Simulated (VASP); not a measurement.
P, 2 atoms in the cell. The structure is tetragonal, space group P4/mmm (No. 123). The conventional cell has a = 4.305 Å, b = 4.305 Å, c = 4.411 Å, α = 90.00°, β = 90.00°, γ = 90.00°. Within 5.6 Å of P (site symmetry 4/mmm) lie 6 P at 4.30 to 4.41 Å. 

```yaml
Program: VASP 6.6.1
Task: single point
Functional: PBE
Potentials_or_basis: VASP PAW PBE potentials, release 64 (P)
Cutoff: 500 eV
k_mesh: 3 × 3 × 4
Occupations: gaussian, width 0.1 eV
Spin: no spin polarisation
Dipole_correction: no
Further_INCAR_settings: ALGO = Normal; EDIFF = 1e-06; NBANDS = 12
```

Potentials or basis: VASP PAW PBE potentials, release 64 (P).

Run with:

```console
$ cat potpaw_PBE.64/P/POTCAR > POTCAR
$ mpirun -np 1 vasp_std > vasp.out
```

Hardware: 1 thread of AMD EPYC 7R13 Processor (Zen 3), with other jobs on the host.

**Question.** Estimate the wall time of this run.

**Answer.** Run time: 12 s on 1 thread of AMD EPYC 7R13 Processor (Zen 3), on a shared host, peak memory 0.21 GiB. Counts: scf iterations 12, k points 9.
